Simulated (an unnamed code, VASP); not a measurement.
One calculation of SnGe5, two programs

Contents of INCAR:

```
PREC = Accurate ; ENCUT = 520
EDIFF = 1E-7 ; ISMEAR = 0
SIGMA = 0.1 ; LREAL = F
LASPH = T ; NELM = 60
ALGO = Normal ; ISIF = 2
LWAVE = F ; LCHARG = F
GGA = PE ; NBANDS = 51
```

KPOINTS

```
regular mesh
0
Gamma
  6 6 1
```

POSCAR

```
SnGe5
1.0
    3.0843953900      0.0000000000      0.0000000000
   -1.5421977000      2.6711647600      0.0000000000
    0.0000000000      0.0000000000     15.1103897500
Sn Ge
1 5
Direct
    0.0000000000      0.0000000000      0.0000000000
    0.6666666700      0.3333333300      0.6666666700
    0.0000000000      0.0000000000      0.5000000000
    0.3333333300      0.6666666700      0.3333333300
    0.6666666700      0.3333333300      0.1666666700
    0.3333333300      0.6666666700      0.8333333300
```

Input for the unnamed code:

```yaml
crystal:
  lattice:
    - [3.08439539, 0.0, 0.0]
    - [-1.5421977, 2.67116476, 0.0]
    - [0.0, 0.0, 15.11038975]
  atoms:
    - { symbol: Sn, position: [0.0, 0.0, 0.0] }
    - { symbol: Ge, position: [0.66666667, 0.33333333, 0.66666667] }
    - { symbol: Ge, position: [0.0, 0.0, 0.5] }
    - { symbol: Ge, position: [0.33333333, 0.66666667, 0.33333333] }
    - { symbol: Ge, position: [0.66666667, 0.33333333, 0.16666667] }
    - { symbol: Ge, position: [0.33333333, 0.66666667, 0.83333333] }
basis:
  ecutwfc: 420
kpoints:
  mp_grid: { grid: [6, 6, 1] }
hamiltonian:
  xc: pbe
scf:
  occupations: { method: gaussian, width: 0.1 }
  lower_state_search: "off"
output:
  forces: true
  stress: true
  eigenvalues: true
```

Alike in both runs: task single point; functional PBE; k mesh 6 × 6 × 1; occupations gaussian, width 0.1 eV; no spin polarisation.

|  | VASP | unnamed code |
| --- | --- | --- |
| version | VASP 6.6.1 | unnamed code |
| potentials or method | VASP PAW PBE potentials, release 64 (Sn_d, Ge_d) | scalar-relativistic, plane waves, PAW |
| plane-wave cutoff (eV) | 520 | 420 |
| valence electrons in the cell | 84 | 84 |

```tsv
	VASP	unnamed code	unnamed code less VASP
gap on the k mesh at the Fermi level (eV)	none	none	-
pressure (GPa)	2.6	2.6	-0.01
traceless stress, the component that is largest in VASP (GPa)	-1.12	-1.12	0.000
rms of the force components (eV/Å)	0.236	0.236	-0.0003
```

Atom by atom the forces differ by 0.000 eV/Å (rms over components). A gap of «none» marks a metal or a gap that the smearing closes. The functional is the same, so the differences come from potentials, cutoffs and numerics.

The k mesh is coarse, so the values compare programs but aren't converged.

Run times:

- unnamed code: 1.8 s of wall time on 1 thread of an Intel Xeon 6975P-C (Granite Rapids), started by `dft run input.yaml --threads 1 --pin off --max-ram 2560MiB --backend cpu --events-out ev --progress --plain --runs-dir out`.

Each time is that of a single run on a host shared with other jobs, which can slow it. A run may also have computed things that aren't shown. The unnamed code was a development build.
